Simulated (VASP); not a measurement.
# HfO2 in VASP: further runs

Runs on HfO2. Level: PBE. Tasks: single point.

Everything below comes from runs of VASP 6.6.1. Logs are shortened: lines on timing, memory, paths and dates and some standing lists are left out, and cuts for length are marked.

## 1. The cell of the first run

The cell holds a sheet with vacuum, 3 atoms: a = 3.173 Å, b = 3.173 Å, c = 28.969 Å, α = 90.00°, β = 90.00°, γ = 120.00°.

## 2. Single point, PBE

INCAR reads:

```
SYSTEM = HfO2
ALGO = Normal ; DIPOL = 0.5 0.5 0.294
EDIFF = 1E-6 ; ENCUT = 520
GGA = PE ; GGA_COMPAT = .False.
IDIPOL = 3 ; ISIF = 2
ISMEAR = 0 ; LASPH = .True.
LCHARG = .False. ; LDIPOL = .True.
LREAL = .False. ; LWAVE = .False.
NBANDS = 18 ; NELM = 120
NELMDL = -8 ; PREC = Accurate
SIGMA = 0.1
```

KPOINTS reads:

```
k-points
0
Gamma
  18 18 1
  0 0 0
```

POSCAR reads:

```
HfO2
1.0
    3.1725475404      0.0000002889      0.0000000000
   -1.5862740204      2.7475066202      0.0000000000
    0.0000000000      0.0000000000     28.9688751600
Hf O
1 2
Direct
    0.0000000000      0.0000000000      0.2362647646
    0.0000000000      0.0000000000      0.3013020733
    0.0000000000      0.0000000000      0.3453372396
```

Potentials or basis: VASP PAW PBE potentials, release 64 (Hf_pv, O).

On the command line:

```console
cat potpaw_PBE.64/Hf_pv/POTCAR potpaw_PBE.64/O/POTCAR > POTCAR
mpirun -np 1 vasp_std > vasp.out
```

OUTCAR:

```text
SYSTEM = HfO2
   EDIFF = 1E-6
   ENCUT = 520
   GGA = PE
   ISIF = 2
   ISMEAR = 0
   LASPH = .True.
   LREAL = .False.
   NELM = 120
   NELMDL = -8
   PREC = Accurate

 ion  position               nearest neighbor table
   1  0.000  0.000  0.236-   2 1.88
   2  0.000  0.000  0.301-   3 1.28   1 1.88
   3  0.000  0.000  0.345-   2 1.28

  LATTYP: Found a hexagonal cell.
 ALAT       =     3.1725475404
 C/A-ratio  =     9.1311082942

  Lattice vectors:

 A1 = (   3.1725475404,   0.0000002889,   0.0000000000)
 A2 = (  -1.5862740204,   2.7475066202,   0.0000000000)
 A3 = (   0.0000000000,   0.0000000000,  28.9688751600)

Analysis of symmetry for initial positions (statically):
=====================================================================
 Subroutine PRICEL returns:
 Original cell was already a primitive cell.

 Routine SETGRP: Setting up the symmetry group for a
 hexagonal supercell.

 Subroutine GETGRP returns: Found 12 space group operations
 (whereof 12 operations were pure point group operations)
 out of a pool of 24 trial point group operations.

The static configuration has the point symmetry C_6v.

Analysis of symmetry for dynamics (positions and initial velocities):
=====================================================================
 Subroutine PRICEL returns:
 Original cell was already a primitive cell.

 Routine SETGRP: Setting up the symmetry group for a
 hexagonal supercell.

 Subroutine GETGRP returns: Found 12 space group operations
 (whereof 12 operations were pure point group operations)
 out of a pool of 24 trial point group operations.

The dynamic configuration has the point symmetry C_6v.

 Subroutine INISYM returns: Found 12 space group operations
 (whereof 12 operations are pure point group operations),
 and found     1 'primitive' translations

----------------------------------------------------------------------------------------

                                     Primitive cell

  volume of cell :     252.5100

  direct lattice vectors                    reciprocal lattice vectors
     3.172547540  0.000000289  0.000000000     0.315204086  0.181983202  0.000000000
    -1.586274020  2.747506620  0.000000000    -0.000000033  0.363966347  0.000000000
     0.000000000  0.000000000 28.968875160     0.000000000  0.000000000  0.034519808

  length of vectors
     3.172547540  3.172547540 28.968875160     0.363966347  0.363966347  0.034519808

  position of ions in fractional coordinates (direct lattice)
     0.000000000  0.000000000  0.236264765
     0.000000000  0.000000000  0.301302073
     0.000000000  0.000000000  0.345337240

  ion indices of the primitive-cell ions
   primitive index   ion index
                 1           1
                 2           2
                 3           3

----------------------------------------------------------------------------------------

 KPOINTS: k-points

Automatic generation of k-mesh.
 Grid dimensions read from file:
 generate k-points for:   18   18    1

 Generating k-lattice:

  Cartesian coordinates                     Fractional coordinates (reciprocal lattice)
     0.017511338  0.010110178  0.000000000     0.055555556  0.000000000  0.000000000
    -0.000000002  0.020220353  0.000000000     0.000000000  0.055555556  0.000000000
     0.000000000  0.000000000  0.034519808     0.000000000  0.000000000  1.000000000

  Length of vectors
     0.020220353  0.020220353  0.034519808

  Shift w.r.t. Gamma in fractional coordinates (k-lattice)
     0.000000000  0.000000000  0.000000000

 Subroutine IBZKPT returns following result:
 ===========================================

 Found     37 irreducible k-points:

 Following reciprocal coordinates:
            Coordinates               Weight
  0.000000  0.000000  0.000000      1.000000
  0.055556 -0.000000  0.000000      6.000000
  0.111111 -0.000000  0.000000      6.000000
  0.166667  0.000000  0.000000      6.000000
  0.222222  0.000000  0.000000      6.000000
  0.277778  0.000000  0.000000      6.000000
[... 16 lines left out ...]
  0.333333  0.111111  0.000000     12.000000
  0.388889  0.111111  0.000000     12.000000
 [... further k-points ...]
   k-points           NKPTS =     37   k-points in BZ     NKDIM =     37   number of bands    NBANDS=     18
   number of dos      NEDOS =    301   number of ions     NIONS =      3
   total plane-waves  NPLWV = 124416
   dimension x,y,z NGX =    24 NGY =   24 NGZ =  216
   dimension x,y,z NGXF=    48 NGYF=   48 NGZF=  432
   ions per type =               1   2
   NGX,Y,Z   is equivalent  to a cutoff of  12.58, 12.58, 12.40 a.u.
   NGXF,Y,Z  is equivalent  to a cutoff of  25.15, 25.15, 24.79 a.u.
 SYSTEM =  HfO2
   PREC   = accura    normal or accurate (medium, high low for compatibility)
   ISTART =      0    job   : 0-new  1-cont  2-samecut
   ICHARG =      2    charge: 1-file 2-atom 10-const
   ISPIN  =      1    spin polarized calculation?
   LNONCOLLINEAR =      F non collinear calculations
   LSORBIT =      F    spin-orbit coupling
   LASPH  =      T    aspherical Exc in radial PAW
   ENCUT  =  520.0 eV  38.22 Ry    6.18 a.u.   5.90  5.90 53.86*2*pi/ulx,y,z
   NELM   =    120;   NELMIN=  2; NELMDL= -8     # of ELM steps
   EDIFF  = 0.1E-05   stopping-criterion for ELM
   LREAL  =      F    real-space projection
   EDIFFG = 0.1E-04   stopping-criterion for IOM
   NSW    =      0    number of steps for IOM
   IBRION =     -1    ionic relax: 0-MD 1-quasi-New 2-CG
   NFREE  =      0    steps in history (QN), initial steepest desc. (CG)
   ISIF   =      2    stress and relaxation
   ISYM   =      2    0-nonsym 1-usesym 2-fastsym
   POTIM  = 0.5000    time-step for ionic-motion
   TEBEG  =    0.0;   TEEND  =   0.0 temperature during run
   PSTRESS=    0.0 pullay stress
   NELECT =      22.0000    total number of electrons
   NUPDOWN=      -1.0000    fix difference up-down
   EMIN   =  10.00;   EMAX   =-10.00  energy-range for DOS
   EFERMI =   0.00;   METHOD = LEGACY
   ISMEAR =     0;   SIGMA  =   0.10  broadening in eV -4-tet -1-fermi 0-gaus
   EFERMI_NEDOS =   21; number of points for ismear=-14 and -15
   IALGO  =     38    algorithm
   IMIX   =      4    mixing-type and parameters
     AMIX     =   0.40;   BMIX     =  1.00
     AMIX_MAG =   1.60;   BMIX_MAG =  1.00
  volume/ion in A,a.u.               =      84.17       568.01
  Fermi-wavevector in a.u.,A,eV,Ry     =   0.725754  1.371477  7.166449  0.526719
  Thomas-Fermi vector in A             =   1.816555
   LORBIT       =      0    0 simple, 1 ext, 2 COOP (PROOUT), +10 PAW based schemes
   GGA     = PE    functional components
   LHFCALC =     F    Hartree Fock is set to
   AEXX    =    0.0000 exact exchange contribution
   IVDW    =     0    specifies the selected vdW correction
   LEPSILON=     F    determine dielectric tensor
   LRPA    =     F    only Hartree local field effects (RPA)
 non-spin polarized calculation
 Gauss-broadening in eV      SIGMA  =   0.10
  energy-cutoff  :      520.00
  volume of cell :      252.51
 maximum number of plane-waves:      6844
 NGX is ok and might be reduce to    24
   NGX = 11   NGY = 11   NGZ =107

 dipolmoment           0.000000      0.000000     -0.000004 electrons x Angstroem

 number of electron      21.9999992 magnetization

 dipolmoment           0.000000      0.000000      0.180506 electrons x Angstroem

 Free energy of the ion-electron system (eV)
  ---------------------------------------------------
  ext. energy  EPLUGINS =         0.00000000
  ---------------------------------------------------
  free energy    TOTEN  =       -19.53544062 eV

  energy without entropy =      -19.50881068  energy(sigma->0) =      -19.52212565

 E-fermi :  -4.0979     XC(G=0):  -2.4000

 val. band max:       -4.1044664051   @ k =   0.3333   0.3333   0.0000
 cond. band min:      -4.0967297139   @ k =   0.2778   0.1111   0.0000
 fundamental gap:      0.0077366912
 Fermi energy:        -4.0978527073

 k-point     1 :       0.0000    0.0000    0.0000
  band No.  band energies     occupation
      1     -35.5069      2.00000
      2     -34.6200      2.00000
      3     -34.6200      2.00000
      4     -29.0389      2.00000
      5     -19.0896      2.00000
      6     -11.7787      2.00000
[... 10 lines left out ...]
     17       0.7885      0.00000
     18       0.7885      0.00000

 k-point     2 :       0.0556   -0.0000    0.0000
  band No.  band energies     occupation
      1     -35.5043      2.00000
      2     -34.6385      2.00000
      3     -34.6242      2.00000
      4     -29.0342      2.00000
      5     -19.0823      2.00000
      6     -11.7716      2.00000
[... 10 lines left out ...]
     17       0.5987      0.00000
     18       0.7613      0.00000

 k-point     3 :       0.1111   -0.0000    0.0000
  band No.  band energies     occupation
      1     -35.4968      2.00000
      2     -34.6914      2.00000
      3     -34.6365      2.00000
      4     -29.0207      2.00000
      5     -19.0613      2.00000
      6     -11.7516      2.00000
[... 10 lines left out ...]
     17       0.4155      0.00000
     18       0.6845      0.00000

 k-point     4 :       0.1667    0.0000    0.0000
  band No.  band energies     occupation
      1     -35.4853      2.00000
      2     -34.7716      2.00000
      3     -34.6552      2.00000
      4     -29.0000      2.00000
      5     -19.0290      2.00000
      6     -11.7212      2.00000
[... 375 lines left out ...]
      4     -28.9143      2.00000
      5     -18.8949      2.00000
      6     -11.5836      2.00000
[... 10 lines left out ...]
     17       1.5176      0.00000
     18       2.2876      0.00000

 k-point    23 :       0.3333    0.1111    0.0000
  band No.  band energies     occupation
      1     -35.4271      2.00000
      2     -35.1263      2.00000
      3     -34.7831      2.00000
      4     -28.8944      2.00000
      5     -18.8634      2.00000
      6     -11.5369      2.00000
[... 10 lines left out ...]
     17       2.1845      0.00000
     18       2.9979      0.00000

 k-point    24 :       0.3889    0.1111    0.0000
  band No.  band energies     occupation
      1     -35.4200      2.00000
      2     -35.1684      2.00000
      3     -34.7983      2.00000
      4     -28.8813      2.00000
      5     -18.8428      2.00000
      6     -11.4910      2.00000
[... 10 lines left out ...]
     17       2.8307      0.00000
     18       3.3708      0.00000

 [... further k-points ...]

------------------------ aborting loop because EDIFF is reached ----------------------------------------

 vacuum level on the upper side and lower side of the slab       (xc-potential included)         1.831        -1.847

  FORCE on cell =-STRESS in cart. coord.  units (eV):
  Direction    XX          YY          ZZ          XY          YZ          ZX
  --------------------------------------------------------------------------------------
  -------------------------------------------------------------------------------------
  Total       -0.1009286     -0.1009286      0.3543880      0.0000000      0.0000000      0.0000000
  in kB       -0.6403928     -0.6403928      2.2485939      0.0000000      0.0000000      0.0000000
  external PRESSURE =       0.3226028 kB  Pullay stress =       0.0000000 kB

 VOLUME and BASIS-vectors are now :
 -----------------------------------------------------------------------------
  energy-cutoff  :      520.00
  volume of cell :      252.51
      direct lattice vectors                 reciprocal lattice vectors
     3.172547540  0.000000289  0.000000000     0.315204086  0.181983202  0.000000000
    -1.586274020  2.747506620  0.000000000    -0.000000033  0.363966347  0.000000000
     0.000000000  0.000000000 28.968875160     0.000000000  0.000000000  0.034519808

 POSITION                                       TOTAL-FORCE (eV/Angst)
 -----------------------------------------------------------------------------------
      0.00000      0.00000      6.84432         0.000000     -0.000000      0.169602
      0.00000      0.00000      8.72838        -0.000000     -0.000000     -0.739318
      0.00000      0.00000     10.00403         0.000000      0.000000      0.569716
 -----------------------------------------------------------------------------------
    total drift:                                0.000000      0.000000      0.001386

  FREE ENERGIE OF THE ION-ELECTRON SYSTEM (eV)
  ---------------------------------------------------
  free  energy   TOTEN  =       -19.5354406168 eV

  energy  without entropy=      -19.5088106767  energy(sigma->0) =      -19.52212565

 vacuum level on the upper side and lower side of the slab         3.311        -0.437
```

It took 7 min on 1 thread of Intel Xeon (Emerald Rapids), shared host; peak memory 0.44 GiB.

Results:

* Free energy: -19.5354 eV
* Largest force: 0.739 eV/Å
* Band gap on the k mesh: zero (bands 11 and 12 overlap by 0.40 eV)

Forces in eV/Å, atoms in the order of the input:
```
Hf   0.000  0.000  0.170
O    0.000  0.000 -0.739
O    0.000  0.000  0.570
```

Levels at points of the mesh, in eV from the Fermi level:
```tsv
k point	band 9	band 10	band 11	band 12	band 13	band 14
(0.00, 0.00, 0.00)	-4.83	-0.20	0.15	0.15	1.58	1.58
(0.50, 0.00, 0.00)	-2.18	-1.56	-0.14	0.46	3.14	3.30
```

Caveat: spin-orbit coupling is left out, which moves the levels of the heavy elements.

## 3. Single point, PBE

This run uses another cell than the first one.

INCAR reads:

```
  PREC = Accurate
  ENCUT = 520
  EDIFF = 1E-6
  ISMEAR = 0
  SIGMA = 0.1
  LREAL = F
  LASPH = T
  NELM = 120
  ALGO = Normal
  ISIF = 2
  LWAVE = F
  LCHARG = F
  LDIPOL = T
  IDIPOL = 3
  DIPOL = 0.5 0.5 0.283
  GGA = PE
  NBANDS = 18
  GGA_COMPAT = F
  NELMDL = -8
```

KPOINTS reads:

```
Automatic mesh
0
Gamma
  18 18 1
```

POSCAR reads:

```
HfO2
1.0
    3.1738646352      0.0000002890      0.0000000000
   -1.5869325679      2.7486472578      0.0000000000
    0.0000000000      0.0000000000     30.1194138233
Hf O
1 2
Direct
    0.0000000000      0.0000000000      0.2272626650
    0.0000000000      0.0000000000      0.2897778204
    0.0000000000      0.0000000000      0.3321373289
```

Potentials or basis: VASP PAW PBE potentials, release 64 (Hf_pv, O).

On the command line:

```console
cat potpaw_PBE.64/Hf_pv/POTCAR potpaw_PBE.64/O/POTCAR > POTCAR
mpirun -np 1 vasp_std > vasp.out
```

OUTCAR:

```text
PREC = Accurate
   ENCUT = 520
   EDIFF = 1E-6
   ISMEAR = 0
   LREAL = F
   LASPH = T
   NELM = 120
   ISIF = 2
   GGA = PE
   NELMDL = -8

 ion  position               nearest neighbor table
   1  0.000  0.000  0.227-   2 1.88
   2  0.000  0.000  0.290-   3 1.28   1 1.88
   3  0.000  0.000  0.332-   2 1.28

  LATTYP: Found a hexagonal cell.
 ALAT       =     3.1738646352
 C/A-ratio  =     9.4898230659

  Lattice vectors:

[... 699 lines left out ...]

  FORCE on cell =-STRESS in cart. coord.  units (eV):
  Direction    XX          YY          ZZ          XY          YZ          ZX
  --------------------------------------------------------------------------------------
  -------------------------------------------------------------------------------------
  Total       -0.1119731     -0.1119731      0.3930414      0.0000000      0.0000000     -0.0000000
  in kB       -0.6827638     -0.6827638      2.3965966      0.0000000      0.0000000     -0.0000000
  external PRESSURE =       0.3436897 kB  Pullay stress =       0.0000000 kB

 VOLUME and BASIS-vectors are now :
 -----------------------------------------------------------------------------
  energy-cutoff  :      520.00
  volume of cell :      262.76
      direct lattice vectors                 reciprocal lattice vectors
     3.173864635  0.000000289  0.000000000     0.315073282  0.181907682  0.000000000
    -1.586932568  2.748647258  0.000000000    -0.000000033  0.363815308  0.000000000
     0.000000000  0.000000000 30.119413823     0.000000000  0.000000000  0.033201177

 POSITION                                       TOTAL-FORCE (eV/Angst)
 -----------------------------------------------------------------------------------
      0.00000      0.00000      6.84502         0.000000      0.000000      0.147870
      0.00000      0.00000      8.72794         0.000000      0.000000     -0.713875
      0.00000      0.00000     10.00378        -0.000000     -0.000000      0.566005
 -----------------------------------------------------------------------------------
    total drift:                               -0.000000     -0.000000     -0.001055

  FREE ENERGIE OF THE ION-ELECTRON SYSTEM (eV)
  ---------------------------------------------------
  free  energy   TOTEN  =       -19.5357258555 eV

  energy  without entropy=      -19.5090899571  energy(sigma->0) =      -19.52240791

 vacuum level on the upper side and lower side of the slab         3.266        -0.492
```

OSZICAR:

```text
N       E                     dE             d eps       ncg     rms          rms(c)
DAV:   1     0.131275131887E+03    0.13128E+03   -0.99536E+03  1628   0.894E+02
[... 36 lines left out ...]
DAV:  38    -0.195357268720E+02    0.92070E-05   -0.12123E-05  1428   0.999E-03    0.149E-02
DAV:  39    -0.195357215991E+02    0.52729E-05   -0.18316E-06  1612   0.960E-03    0.180E-02
DAV:  40    -0.195357205073E+02    0.10918E-05   -0.10924E-06  1356   0.381E-03    0.867E-03
DAV:  41    -0.195357226912E+02   -0.21839E-05   -0.10497E-06  1472   0.283E-03    0.247E-03
DAV:  42    -0.195357250334E+02   -0.23421E-05   -0.31838E-08  1308   0.128E-03    0.270E-03
DAV:  43    -0.195357261991E+02   -0.11658E-05   -0.20435E-07  1262   0.108E-03    0.128E-03
DAV:  44    -0.195357258555E+02    0.34362E-06   -0.73751E-09  1206   0.437E-04
   1 F= -.19535726E+02 E0= -.19522408E+02  d E =-.266359E-01
```

stdout:

```text
POSCAR found type information on POSCAR HfO
 POSCAR found :  2 types and       3 ions
 scaLAPACK will be used
 LDA part: xc-table for (Slater+PW92), standard interpolation
 POSCAR, INCAR and KPOINTS ok, starting setup
 FFT: planning ... GRIDC
 FFT: planning ... GRID_SOFT
 FFT: planning ... GRID
 WAVECAR not read
 entering main loop
```

It used 520 s of CPU time on 1 thread of Intel(R) Xeon(R) Processor (Emerald Rapids), with other jobs on the host.

What came out:

* Free energy: -19.5357 eV
* Largest force: 0.714 eV/Å
* Band gap on the k mesh: zero (bands 11 and 12 overlap by 0.40 eV)

Forces on the atoms (eV/Å):
```
Hf   0.000  0.000  0.148
O    0.000  0.000 -0.714
O    0.000  0.000  0.566
```

Caveat: spin-orbit coupling is left out, which moves the levels of the heavy elements.
